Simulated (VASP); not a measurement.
Wanted: the native input for a VASP 6.6.1 run.

```yaml
Task: G0W0 quasiparticle levels
Functional: PBE
Potentials_or_basis: VASP PAW PBE potentials, release 64 (B_GW, P_GW)
Cutoff: 500 eV
k_mesh: 6 × 6 × 6
Occupations: gaussian, width 0.01 eV
Spin: no spin polarisation
Dipole_correction: no
GW_scheme: G0W0
GW_iterations: 1
Cutoff_of_the_response_function: 150
Frequency_points: 96
Empty_bands: 95
Further_INCAR_settings: ALGO = EVGW0; EDIFF = 1e-08; NBANDS = 99
```

BP:

```
B P
1.0
     0.01791    2.26354    2.26354
     2.26354    0.01791    2.26354
     2.26354    2.26354    0.01791
B P
1 1
Cartesian
  0.0015 0.0015 0.0015
  1.1348 1.1348 1.1348
```

These files were run (other wordings do the same):

POSCAR

```
BP
1.0
    0.0179056203      2.2635381325      2.2635381325
    2.2635381325      0.0179056203      2.2635381325
    2.2635381325      2.2635381325      0.0179056203
B P
1 1
Direct
    0.0003197658      0.0003197658      0.0003197658
    0.2496802342      0.2496802342      0.2496802342
```

INCAR.step1

```
SYSTEM = BP
ALGO = Normal ; EDIFF = 1E-8
ENCUT = 500 ; GGA = PE
ISMEAR = 0 ; LASPH = .TRUE.
LCHARG = .FALSE. ; LREAL = .FALSE.
LWAVE = .TRUE. ; NELM = 80
PREC = Accurate ; SIGMA = 0.01
```

INCAR.step2

```
SYSTEM = BP
ALGO = Exact ; EDIFF = 1E-8
ENCUT = 500 ; GGA = PE
ISMEAR = 0 ; ISTART = 1
LASPH = .TRUE. ; LCHARG = .FALSE.
LOPTICS = .TRUE. ; LREAL = .FALSE.
LWAVE = .TRUE. ; NBANDS = 99
NELM = 1 ; PREC = Accurate
SIGMA = 0.01
```

INCAR.step3

```
SYSTEM = BP
ALGO = EVGW0 ; EDIFF = 1E-8
ENCUT = 500 ; ENCUTGW = 150.0
GGA = PE ; ISMEAR = 0
ISTART = 1 ; LASPH = .TRUE.
LCHARG = .FALSE. ; LREAL = .FALSE.
LWAVE = .FALSE. ; NBANDS = 99
NBANDSGW = 12 ; NELMGW = 1
NOMEGA = 96 ; OMEGAMAX = 20
PREC = Accurate ; PRECFOCK = Fast
SIGMA = 0.01
```

KPOINTS

```
k-points
0
G
  6 6 6
  0 0 0
```

Potentials or basis: VASP PAW PBE potentials, release 64 (B_GW, P_GW).

Run with:

```sh
$ cat potpaw_PBE.64/B_GW/POTCAR potpaw_PBE.64/P_GW/POTCAR > POTCAR
$ cp INCAR.step1 INCAR
$ mpirun -np 1 vasp_std > vasp.out
$ cp INCAR.step2 INCAR
$ mpirun -np 1 vasp_std > vasp.out
$ cp INCAR.step3 INCAR
$ mpirun -np 1 vasp_std > vasp.out
```

It gave:

| Item | Value |
| --- | --- |
| Quasiparticle gap | 1.88 eV |
| Least direct quasiparticle gap | 4.13 eV |
| Band gap of the starting levels on the mesh | 1.24 eV |
| Least direct gap of the starting levels on the mesh | 3.26 eV |

Caveat: the k points lie up to 0.40 Å⁻¹ apart; bands, screening cutoff and mesh are small and nothing is extrapolated, so the quasiparticle values aren't converged.

Wall time 4.2 min on 1 thread of Intel(R) Xeon(R) 6975P-C (Granite Rapids), with other jobs on the host, peak memory 0.51 GiB.
